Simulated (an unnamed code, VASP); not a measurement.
# NaH in VASP and in the unnamed code

```
Na H
1.0
     0.02061    2.39415    2.39415
     2.39415    0.02061    2.39415
     2.39415    2.39415    0.02061
Na H
1 1
Direct
  0.00000 0.00000 0.00000
  0.50000 0.50000 0.50000
```

Change from the starting cell: epitaxial_111 strain -1.0%.

Alike in both runs: task single point; functional r2SCAN; k mesh 10 × 10 × 10; no spin polarisation.

|  | VASP | unnamed code |
| --- | --- | --- |
| version | VASP 6.6.1 | unnamed code |
| potentials or method | VASP PAW PBE potentials, release 64 (Na_pv, H) | plane waves, PAW |
| plane-wave cutoff (eV) | 520 | 500 |
| occupations | gaussian, width 0.01 eV | fixed |
| valence electrons in the cell | 8 | 10 |

The unnamed code gave:

- gap on the k mesh at the Fermi level (eV): 4.37
- pressure (GPa): 0.4
- traceless stress, the component that is largest in VASP (GPa): -0.21

Question: What did VASP give for the same quantities?

Answer: gap on the k mesh at the Fermi level (eV): 4.38; pressure (GPa): 0.2; traceless stress, the component that is largest in VASP (GPa): -0.21.

VASP's potentials were made for PBE, not for r2SCAN. VASP's potentials hold 8 valence electrons a cell and the unnamed code's 10, so a difference there can come from the potentials and not from the codes.
